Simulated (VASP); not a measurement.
PbS: single point with PBE

System: PbS, a slab with vacuum.

```
Pb S
1.0
     8.49804    0.00000    0.00000
     0.00000    8.49804    0.00000
     0.00000    0.00000   22.00902
Pb S
12 12
Cartesian
  2.1245 2.1245 8.0000
  2.1245 6.3735 8.0000
  6.3735 2.1245 8.0000
  6.3735 6.3735 8.0000
  4.2490 4.2490 10.9006
  4.2490 0.0000 10.9006
  0.0000 4.2490 10.9006
  0.0000 0.0000 10.9006
  6.3735 6.3735 13.7688
  6.3735 2.1245 13.7688
  2.1245 6.3735 13.7688
  2.1245 2.1245 13.7688
  4.2490 4.2490 8.0000
  4.2490 0.0000 8.0000
  0.0000 4.2490 8.0000
  0.0000 0.0000 8.0000
  6.3735 6.3735 10.8899
  6.3735 2.1245 10.8899
  2.1245 6.3735 10.8899
  2.1245 2.1245 10.8899
  0.0000 0.0000 13.8021
  0.0000 4.2490 13.8021
  4.2490 0.0000 13.8021
  4.2490 4.2490 13.8021
```

```
Program             : VASP 6.6.1
Task                : single point
Functional          : PBE
Potentials or basis : VASP PAW PBE potentials, release 64 (Pb_d, S)
Cutoff              : 520 eV
k mesh              : 2 × 2 × 1
Occupations         : gaussian, width 0.05 eV
Spin                : no spin polarisation
```

```json
{
 "Largest force": "0.051 eV/Å",
 "Band gap on the k mesh": "1.06 eV"
}
```

Forces on the atoms (eV/Å):
```
Pb   0.000  0.000  0.051
Pb   0.000  0.000  0.051
Pb   0.000  0.000  0.051
Pb   0.000  0.000  0.051
Pb   0.000  0.000 -0.012
Pb   0.000  0.000 -0.012
Pb   0.000  0.000 -0.012
Pb   0.000  0.000 -0.012
Pb   0.000  0.000 -0.001
Pb   0.000  0.000 -0.001
Pb   0.000  0.000 -0.001
Pb   0.000  0.000 -0.001
S    0.000  0.000 -0.040
S    0.000  0.000 -0.040
S    0.000  0.000 -0.040
S    0.000  0.000 -0.040
S    0.000  0.000 -0.008
S    0.000  0.000 -0.008
S    0.000  0.000 -0.008
S    0.000  0.000 -0.008
S    0.000  0.000  0.010
S    0.000  0.000  0.010
S    0.000  0.000  0.010
S    0.000  0.000  0.010
```

Levels at points of the mesh, in eV from the valence-band top:
| k point | band 116 | band 117 | band 118 | band 119 | band 120 | band 121 | band 122 | band 123 | band 124 | band 125 |
| --- | --- | --- | --- | --- | --- | --- | --- | --- | --- | --- |
| (0.00, 0.00, 0.00) | -0.29 | -0.03 | -0.03 | 0.00 | 0.00 | 1.06 | 1.06 | 1.18 | 1.18 | 1.69 |
| (0.50, 0.00, 0.00) | -1.09 | -0.74 | -0.74 | -0.54 | -0.54 | 1.68 | 1.68 | 1.87 | 1.87 | 2.68 |
| (0.50, 0.50, 0.00) | -0.61 | -0.47 | -0.47 | -0.47 | -0.47 | 1.79 | 1.79 | 1.79 | 1.79 | 2.13 |

Wall time 6.4 min on 4 MPI ranks on Intel(R) Xeon(R) Platinum 8488C (Sapphire Rapids) (shared host), peak memory 0.55 GiB a rank.

Caveat: spin-orbit coupling is left out, which moves the levels of the heavy elements.
